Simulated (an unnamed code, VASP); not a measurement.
MgO in VASP and in the unnamed code

```
CELL_PARAMETERS angstrom
3.41290 0.00000 0.00000
-1.70645 2.95566 0.00000
0.00000 0.00000 4.09988
ATOMIC_POSITIONS crystal
Mg 0.33333 0.66667 0.25000
Mg 0.66667 0.33333 0.75000
O 0.66667 0.33333 0.25000
O 0.33333 0.66667 0.75000
```

Alike in both runs: task single point; functional r2SCAN; k mesh 9 × 9 × 6; no spin polarisation.

|  | VASP | unnamed code |
| --- | --- | --- |
| version | VASP 6.6.1 | unnamed code |
| potentials or method | VASP PAW PBE potentials, release 64 (Mg_sv, O) | plane waves, PAW |
| plane-wave cutoff (eV) | 920 | 500 |
| occupations | gaussian, width 0.01 eV | fixed |
| valence electrons in the cell | 32 | 32 |

```csv
,VASP,unnamed code,unnamed code less VASP
gap on the k mesh at the Fermi level (eV),4.43,4.43,-0.002
pressure (GPa),10.4,9.7,-0.72
"traceless stress, the component that is largest in VASP (GPa)",0.53,0.43,-0.099
```

VASP's potentials were made for PBE, not for r2SCAN.

Run times:

|  | VASP | unnamed code |
| --- | --- | --- |
| wall time | not given | 2.7 s |
| run on | 1 core | 2 threads |
| processor | AMD EPYC 7R43 (Zen 3) | Arm Neoverse V1 |
| launch command | `mpirun -np 1 vasp_std > vasp.out` | `dft run input.yaml --threads 2 --pin off --max-ram 2764MiB --backend cpu --events-out ev --progress --plain --runs-dir out` |

Each time is that of a single run on a shared host, so it is rough. A time includes anything else that the run computed. The unnamed code was a development build. These times show the scale of the cost.
